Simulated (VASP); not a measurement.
# ScB2Sb3 (P6/mmm) in VASP: a series of runs

The runs below take ScB2Sb3 through single point, with PBE.

Everything below comes from runs of VASP 6.6.1. Logs are shortened: lines on timing, memory, paths and dates and some standing lists are left out, and cuts for length are marked.

### Step 1. The cell of the first run

Symmetry: P6/mmm, No. 191, hexagonal system. Conventional cell: a = 6.425 Å, b = 6.425 Å, c = 3.356 Å, α = 90.00°, β = 90.00°, γ = 120.00°. Sc (site symmetry 6/mmm) has 2 Sc at 3.36 Å and 12 Sb at 3.62 Å and 6 B at 3.71 Å within 4.4 Å. Within 3.4 Å of B (site symmetry -6m2) lie 6 Sb at 2.50 Å and 2 B at 3.36 Å. Within 3.4 Å of Sb (site symmetry mmm) lie 4 B at 2.50 Å and 6 Sb at 3.21 to 3.36 Å.

### Step 2. Single point, PBE

The input, INCAR:

```
SYSTEM = ScB2Sb3
  ALGO = Normal
  EDIFF = 1E-6
  ENCUT = 500
  GGA = PE
  GGA_COMPAT = .False.
  ISIF = 2
  ISMEAR = 0
  LASPH = .True.
  LCHARG = .False.
  LREAL = .False.
  LWAVE = .False.
  NBANDS = 25
  NELM = 120
  PREC = Accurate
  SIGMA = 0.1
```

The input, KPOINTS:

```
k-points
0
Gamma
  6 6 10
  0 0 0
```

The input, POSCAR:

```
ScB2Sb3
1.0
    6.4245641666     -0.0000000031      0.0000000000
   -3.2122820806      5.5638357780      0.0000000000
    0.0000000000      0.0000000000      3.3557524267
Sc B Sb
1 2 3
Direct
    0.0000000000      0.0000000000      0.0000000000
    0.3333333333      0.6666666667      0.0000000000
    0.6666666667      0.3333333333      0.0000000000
    0.5000000000      0.0000000000      0.5000000000
    0.5000000000      0.5000000000      0.5000000000
    0.0000000000      0.5000000000      0.5000000000
```

Potentials or basis: VASP PAW PBE potentials, release 64 (Sc_sv, B, Sb).

Run with:

```sh
$ cat potpaw_PBE.64/Sc_sv/POTCAR potpaw_PBE.64/B/POTCAR potpaw_PBE.64/Sb/POTCAR > POTCAR
$ mpirun -np 1 vasp_std > vasp.out
```

OUTCAR:

```text
SYSTEM = ScB2Sb3
   EDIFF = 1E-6
   ENCUT = 500
   GGA = PE
   ISIF = 2
   ISMEAR = 0
   LASPH = .True.
   LREAL = .False.
   NELM = 120
   PREC = Accurate

 ion  position               nearest neighbor table
   1  0.000  0.000  0.000-
   2  0.333  0.667  0.000-   4 2.50   4 2.50   6 2.50   6 2.50   5 2.50   5 2.50
   3  0.667  0.333  0.000-   4 2.50   4 2.50   6 2.50   6 2.50   5 2.50   5 2.50
   4  0.500  0.000  0.500-   2 2.50   3 2.50   2 2.50   3 2.50   5 3.21   5 3.21   6 3.21   6 3.21

   5  0.500  0.500  0.500-   2 2.50   3 2.50   2 2.50   3 2.50   4 3.21   4 3.21   6 3.21   6 3.21

   6  0.000  0.500  0.500-   2 2.50   3 2.50   2 2.50   3 2.50   4 3.21   4 3.21   5 3.21   5 3.21

  LATTYP: Found a hexagonal cell.
 ALAT       =     6.4245641666
 C/A-ratio  =     0.5223315294

  Lattice vectors:

 A1 = (   6.4245641666,  -0.0000000031,   0.0000000000)
 A2 = (  -3.2122820806,   5.5638357780,   0.0000000000)
 A3 = (   0.0000000000,   0.0000000000,   3.3557524267)

Analysis of symmetry for initial positions (statically):
=====================================================================
 Subroutine PRICEL returns:
 Original cell was already a primitive cell.

 Routine SETGRP: Setting up the symmetry group for a
 hexagonal supercell.

 Subroutine GETGRP returns: Found 24 space group operations
 (whereof 24 operations were pure point group operations)
 out of a pool of 24 trial point group operations.

The static configuration has the point symmetry D_6h.

Analysis of symmetry for dynamics (positions and initial velocities):
=====================================================================
 Subroutine PRICEL returns:
 Original cell was already a primitive cell.

 Routine SETGRP: Setting up the symmetry group for a
 hexagonal supercell.

 Subroutine GETGRP returns: Found 24 space group operations
 (whereof 24 operations were pure point group operations)
 out of a pool of 24 trial point group operations.

The dynamic configuration has the point symmetry D_6h.

 Subroutine INISYM returns: Found 24 space group operations
 (whereof 24 operations are pure point group operations),
 and found     1 'primitive' translations

----------------------------------------------------------------------------------------

                                     Primitive cell

  volume of cell :     119.9521

  direct lattice vectors                    reciprocal lattice vectors
     6.424564167 -0.000000003  0.000000000     0.155652582  0.089866060  0.000000000
    -3.212282081  5.563835778  0.000000000     0.000000000  0.179732120  0.000000000
     0.000000000  0.000000000  3.355752427     0.000000000  0.000000000  0.297995762

  length of vectors
     6.424564167  6.424564167  3.355752427     0.179732120  0.179732120  0.297995762

  position of ions in fractional coordinates (direct lattice)
     0.000000000  0.000000000  0.000000000
     0.333333333  0.666666667  0.000000000
     0.666666667  0.333333333  0.000000000
     0.500000000  0.000000000  0.500000000
     0.500000000  0.500000000  0.500000000
     0.000000000  0.500000000  0.500000000

  ion indices of the primitive-cell ions
   primitive index   ion index
                 1           1
                 2           2
                 3           3
                 4           4
                 5           5
                 6           6

----------------------------------------------------------------------------------------

 KPOINTS: k-points

Automatic generation of k-mesh.
 Grid dimensions read from file:
 generate k-points for:    6    6   10

 Generating k-lattice:

  Cartesian coordinates                     Fractional coordinates (reciprocal lattice)
     0.025942097  0.014977677  0.000000000     0.166666667  0.000000000  0.000000000
     0.000000000  0.029955353  0.000000000     0.000000000  0.166666667  0.000000000
     0.000000000  0.000000000  0.029799576     0.000000000  0.000000000  0.100000000

  Length of vectors
     0.029955353  0.029955353  0.029799576

  Shift w.r.t. Gamma in fractional coordinates (k-lattice)
     0.000000000  0.000000000  0.000000000

 Subroutine IBZKPT returns following result:
 ===========================================

 Found     42 irreducible k-points:

 Following reciprocal coordinates:
            Coordinates               Weight
  0.000000  0.000000  0.000000      1.000000
  0.166667  0.000000  0.000000      6.000000
  0.333333  0.000000  0.000000      6.000000
  0.500000  0.000000  0.000000      3.000000
  0.166667  0.166667  0.000000      6.000000
  0.333333  0.166667  0.000000     12.000000
[... 16 lines left out ...]
  0.166667  0.000000  0.300000     12.000000
  0.333333  0.000000  0.300000     12.000000
 [... further k-points ...]
   k-points           NKPTS =     42   k-points in BZ     NKDIM =     42   number of bands    NBANDS=     25
   number of dos      NEDOS =    301   number of ions     NIONS =      6
   total plane-waves  NPLWV =  55296
   dimension x,y,z NGX =    48 NGY =   48 NGZ =   24
   dimension x,y,z NGXF=    96 NGYF=   96 NGZF=   48
   ions per type =               1   2   3
   NGX,Y,Z   is equivalent  to a cutoff of  12.42, 12.42, 11.89 a.u.
   NGXF,Y,Z  is equivalent  to a cutoff of  24.84, 24.84, 23.78 a.u.
 SYSTEM =  ScB2Sb3
   PREC   = accura    normal or accurate (medium, high low for compatibility)
   ISTART =      0    job   : 0-new  1-cont  2-samecut
   ICHARG =      2    charge: 1-file 2-atom 10-const
   ISPIN  =      1    spin polarized calculation?
   LNONCOLLINEAR =      F non collinear calculations
   LSORBIT =      F    spin-orbit coupling
   LASPH  =      T    aspherical Exc in radial PAW
   ENCUT  =  500.0 eV  36.75 Ry    6.06 a.u.  11.71 11.71  6.12*2*pi/ulx,y,z
   NELM   =    120;   NELMIN=  2; NELMDL= -5     # of ELM steps
   EDIFF  = 0.1E-05   stopping-criterion for ELM
   LREAL  =      F    real-space projection
   EDIFFG = 0.1E-04   stopping-criterion for IOM
   NSW    =      0    number of steps for IOM
   IBRION =     -1    ionic relax: 0-MD 1-quasi-New 2-CG
   NFREE  =      0    steps in history (QN), initial steepest desc. (CG)
   ISIF   =      2    stress and relaxation
   ISYM   =      2    0-nonsym 1-usesym 2-fastsym
   POTIM  = 0.5000    time-step for ionic-motion
   TEBEG  =    0.0;   TEEND  =   0.0 temperature during run
   PSTRESS=    0.0 pullay stress
   NELECT =      32.0000    total number of electrons
   NUPDOWN=      -1.0000    fix difference up-down
   EMIN   =  10.00;   EMAX   =-10.00  energy-range for DOS
   EFERMI =   0.00;   METHOD = LEGACY
   ISMEAR =     0;   SIGMA  =   0.10  broadening in eV -4-tet -1-fermi 0-gaus
   EFERMI_NEDOS =   21; number of points for ismear=-14 and -15
   IALGO  =     38    algorithm
   IMIX   =      4    mixing-type and parameters
     AMIX     =   0.40;   BMIX     =  1.00
     AMIX_MAG =   1.60;   BMIX_MAG =  1.00
  volume/ion in A,a.u.               =      19.99       134.91
  Fermi-wavevector in a.u.,A,eV,Ry     =   1.053874  1.991534 15.111328  1.110651
  Thomas-Fermi vector in A             =   2.189013
   LORBIT       =      0    0 simple, 1 ext, 2 COOP (PROOUT), +10 PAW based schemes
   GGA     = PE    functional components
   LHFCALC =     F    Hartree Fock is set to
   AEXX    =    0.0000 exact exchange contribution
   IVDW    =     0    specifies the selected vdW correction
   LEPSILON=     F    determine dielectric tensor
   LRPA    =     F    only Hartree local field effects (RPA)
 non-spin polarized calculation
 Gauss-broadening in eV      SIGMA  =   0.10
  energy-cutoff  :      500.00
  volume of cell :      119.95
 maximum number of plane-waves:      3075
 NGX is ok and might be reduce to    48

 number of electron      31.9999996 magnetization

 Free energy of the ion-electron system (eV)
  ---------------------------------------------------
  ext. energy  EPLUGINS =         0.00000000
  ---------------------------------------------------
  free energy    TOTEN  =       -27.45041950 eV

  energy without entropy =      -27.42698711  energy(sigma->0) =      -27.43870331

 E-fermi :   7.4481     XC(G=0): -10.3273

 val. band max:        7.4386577144   @ k =   0.3333   0.0000   0.0000
 cond. band min:       7.4520382489   @ k =   0.1667   0.0000   0.2000
 fundamental gap:      0.0133805345
 Fermi energy:         7.4480890885

 k-point     1 :       0.0000    0.0000    0.0000
  band No.  band energies     occupation
      1     -43.1538      2.00000
      2     -21.8119      2.00000
      3     -21.8119      2.00000
      4     -21.5495      2.00000
      5      -5.9960      2.00000
      6      -2.2865      2.00000
[... 17 lines left out ...]
     24      10.8937      0.00000
     25      11.1176      0.00000

 k-point     2 :       0.1667    0.0000    0.0000
  band No.  band energies     occupation
      1     -43.1538      2.00000
      2     -21.8120      2.00000
      3     -21.8119      2.00000
      4     -21.5495      2.00000
      5      -5.8905      2.00000
      6      -3.1681      2.00000
[... 17 lines left out ...]
     24      10.9383      0.00000
     25      11.2933      0.00000

 k-point     3 :       0.3333    0.0000    0.0000
  band No.  band energies     occupation
      1     -43.1538      2.00000
      2     -21.8120      2.00000
      3     -21.8119      2.00000
      4     -21.5495      2.00000
      5      -5.5955      2.00000
      6      -4.0515      2.00000
[... 17 lines left out ...]
     24      11.0230      0.00000
     25      11.2735      0.00000

 k-point     4 :       0.5000    0.0000    0.0000
  band No.  band energies     occupation
      1     -43.1538      2.00000
      2     -21.8121      2.00000
      3     -21.8120      2.00000
      4     -21.5495      2.00000
      5      -5.3227      2.00000
      6      -4.5235      2.00000
[... 17 lines left out ...]
     24      11.0635      0.00000
     25      11.1697      0.00000
[... 477 lines left out ...]
 k-point    22 :       0.0000    0.0000    0.3000
  band No.  band energies     occupation
      1     -43.1453      2.00000
      2     -21.8018      2.00000
      3     -21.8018      2.00000
      4     -21.6471      2.00000
      5      -4.9075      2.00000
      6      -1.1421      2.00000
[... 17 lines left out ...]
     24      10.7187      0.00000
     25      10.7187      0.00000

 k-point    23 :       0.1667    0.0000    0.3000
  band No.  band energies     occupation
      1     -43.1453      2.00000
      2     -21.8018      2.00000
      3     -21.8018      2.00000
      4     -21.6471      2.00000
      5      -4.8031      2.00000
      6      -2.0531      2.00000
[... 17 lines left out ...]
     24       9.9907      0.00000
     25      10.9491      0.00000

 k-point    24 :       0.3333    0.0000    0.3000
  band No.  band energies     occupation
      1     -43.1453      2.00000
      2     -21.8019      2.00000
      3     -21.8018      2.00000
      4     -21.6471      2.00000
      5      -4.5113      2.00000
      6      -2.9479      2.00000
[... 17 lines left out ...]
     24       9.6680      0.00000
     25      11.6389      0.00000

 [... further k-points ...]
[... 5 lines left out ...]
  --------------------------------------------------------------------------------------
  -------------------------------------------------------------------------------------
  Total        0.0442563      0.0442563      0.0708280      0.0000000      0.0000000     -0.0000000
  in kB        0.5911225      0.5911225      0.9460354      0.0000000      0.0000000     -0.0000000
  external PRESSURE =       0.7094268 kB  Pullay stress =       0.0000000 kB

 VOLUME and BASIS-vectors are now :
 -----------------------------------------------------------------------------
  energy-cutoff  :      500.00
  volume of cell :      119.95
      direct lattice vectors                 reciprocal lattice vectors
     6.424564167 -0.000000003  0.000000000     0.155652582  0.089866060  0.000000000
    -3.212282081  5.563835778  0.000000000     0.000000000  0.179732120  0.000000000
     0.000000000  0.000000000  3.355752427     0.000000000  0.000000000  0.297995762

 POSITION                                       TOTAL-FORCE (eV/Angst)
 -----------------------------------------------------------------------------------
      0.00000      0.00000      0.00000        -0.000000      0.000000      0.000000
      0.00000      3.70922      0.00000        -0.000000     -0.000000      0.000000
      3.21228      1.85461      0.00000         0.000000      0.000000      0.000000
      3.21228     -0.00000      1.67788        -0.000000      0.000000      0.000000
      1.60614      2.78192      1.67788        -0.000000      0.000000      0.000000
     -1.60614      2.78192      1.67788        -0.000000      0.000000      0.000000
 -----------------------------------------------------------------------------------
    total drift:                               -0.000000      0.000000     -0.000000

  FREE ENERGIE OF THE ION-ELECTRON SYSTEM (eV)
  ---------------------------------------------------
  free  energy   TOTEN  =       -27.4504194970 eV

  energy  without entropy=      -27.4269871146  energy(sigma->0) =      -27.43870331
```

Wall time 1.8 min (1 thread of Intel Xeon (Emerald Rapids), shared host); peak memory 0.3 GiB.

What came out:

```yaml
Free_energy: -27.4504 eV
Pressure: 0.1 GPa
Band_gap_on_the_k_mesh: zero (bands 16 and 17 overlap by 1.35 eV)
```

Levels at points of the mesh, in eV from the Fermi level:
```
           k point  band 13  band 14  band 15  band 16  band 17  band 18  band 19  band 20
(0.00, 0.00, 0.00)     0.32     0.34     0.34     1.01     1.01     1.06     1.33     1.75
(0.50, 0.00, 0.00)    -1.27    -0.55    -0.40     0.27     0.69     0.92     1.63     1.85
(0.00, 0.00, 0.50)    -3.21    -3.21    -0.55    -0.55     0.60     0.96     1.39     1.39
(0.50, 0.00, 0.50)    -1.71    -1.21    -1.09    -1.08    -0.27    -0.27     0.51     0.70
```

Caveat: spin-orbit coupling is left out, which moves the levels of the heavy elements.

### Step 3. Single point, PBE, collinear spin

This run uses another cell than the first one, of 19.47 Å³/atom.

The input, INCAR:

```
SYSTEM = ScB2Sb3
  PREC = Accurate
  ENCUT = 500
  EDIFF = 1E-6
  ISMEAR = 0
  SIGMA = 0.1
  LREAL = .False.
  LASPH = .True.
  NELM = 200
  ALGO = Normal
  ISIF = 2
  LWAVE = .False.
  LCHARG = .False.
  ISPIN = 2
  MAGMOM = 1 0 0 0 0 0
  LORBIT = 11
  LMAXMIX = 4
  GGA = PE
  NBANDS = 29
  GGA_COMPAT = .False.
```

The input, KPOINTS:

```
regular mesh
0
Gamma
  3 3 6
  0 0 0
```

The input, POSCAR:

```
ScB2Sb3
1.0
    6.0267151900      0.0000000000      0.0000000000
   -3.0133575900      5.2192884500      0.0000000000
    0.0000000000      0.0000000000      3.7134181200
Sc B Sb
1 2 3
Direct
    0.0000000000      0.0000000000      0.0000000000
    0.3333333300      0.6666666700      0.0000000000
    0.6666666700      0.3333333300      0.0000000000
    0.5000000000      0.0000000000      0.5000000000
    0.5000000000      0.5000000000      0.5000000000
    0.0000000000      0.5000000000      0.5000000000
```

Potentials or basis: VASP PAW PBE potentials, release 64 (Sc_sv, B, Sb).

Run with:

```sh
$ cat potpaw_PBE.64/Sc_sv/POTCAR potpaw_PBE.64/B/POTCAR potpaw_PBE.64/Sb/POTCAR > POTCAR
$ mpirun -np 1 vasp_std > vasp.out
```

Run time: 99 s. Hardware: 1 thread of Intel Xeon (Emerald Rapids), shared host; peak memory 0.32 GiB.

It converged, with:

```
Free energy                                           : -26.4839 eV
Pressure                                              : 2.9 GPa
Band gap on the k mesh                                : zero (filled and empty bands overlap)
Net moment                                            : 0.00 μB per cell
Valence electrons inside the program's atomic spheres : Sc 9.16; B 1.61; Sb 2.42
```

Stress tensor (GPa, compression positive):
```
 10.85   0.00   0.00
  0.00  10.85   0.00
  0.00   0.00 -13.08
```

Levels at points of the mesh, in eV from the Fermi level:
Spin up:
```tsv
k point	band 12	band 13	band 14	band 15	band 16	band 17	band 18	band 19	band 20	band 21
(0.00, 0.00, 0.00)	-2.55	-0.49	-0.14	0.97	1.15	1.15	1.18	1.28	1.28	1.48
(0.00, 0.00, 0.50)	-4.69	-4.01	-4.01	-0.60	-0.60	0.34	1.26	1.59	1.59	1.77
```
Spin down:
```csv
k point,band 14,band 15,band 16,band 17,band 18,band 19
"(0.00, 0.00, 0.00)",-0.14,0.97,1.15,1.15,1.18,1.28
"(0.00, 0.00, 0.50)",-4.01,-0.60,-0.60,0.34,1.26,1.59
```

Caveat: the k points lie up to 0.40 Å⁻¹ apart, too coarse for converged energies and pressures of a metal; spin-orbit coupling is left out, which moves the levels of the heavy elements.

The gap in the log of VASP goes by the Fermi energy; the results here count the filled bands.